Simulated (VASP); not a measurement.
Here is a VASP 6.6.1 calculation.

Contents of INCAR:

```
PREC = Accurate ; ENCUT = 520
EDIFF = 1E-6 ; ISMEAR = 0
SIGMA = 0.2 ; LREAL = F
LASPH = T ; NELM = 60
ALGO = Fast ; ISIF = 2
LWAVE = F ; LCHARG = F
GGA = PE ; NBANDS = 29
```

File KPOINTS:

```
regular mesh
0
Gamma
  8 8 4
```

The input POSCAR:

```
InOs
1.0
   -1.4901370205      2.5815762741     -0.0001680948
   -0.1483037792     -1.8070843313      4.4905001339
    4.6932526797      2.7098664255     -0.1509152954
In Os
2 2
Direct
    0.4999371348     -0.0000547472      0.4999519201
   -0.0000198638      0.0000164669      0.0000267043
    0.7450284380      0.4899224487      0.2889383791
    0.2550542910      0.5101158316      0.7110829965
```

Potentials or basis: VASP PAW PBE potentials, release 64 (In_d, Os).

Run with:

```console
$ cat potpaw_PBE.64/In_d/POTCAR potpaw_PBE.64/Os/POTCAR > POTCAR
$ mpirun -np 1 vasp_std > vasp.out
```

**Question.** Predict the largest force.

**Answer.** 0.022 eV/Å.

**Question.** Predict the pressure.

**Answer.** 0.0 GPa.

**Question.** Predict the band gap on the k mesh.

**Answer.** Zero (bands 21 and 22 overlap by 0.83 eV).

Forces in eV/Å, atoms in the order of the input:
```
In   0.001  0.002  0.004
In  -0.002  0.000  0.000
Os   0.019  0.009 -0.007
Os  -0.018 -0.011  0.003
```

Caveat: spin-orbit coupling is left out, which moves the levels of the heavy elements.

Run time: the PBE single point behind this (4 atoms in its input) took 2 min (wall time) on one MPI rank of Intel Xeon 6975P-C (Granite Rapids). The host was shared with other jobs.
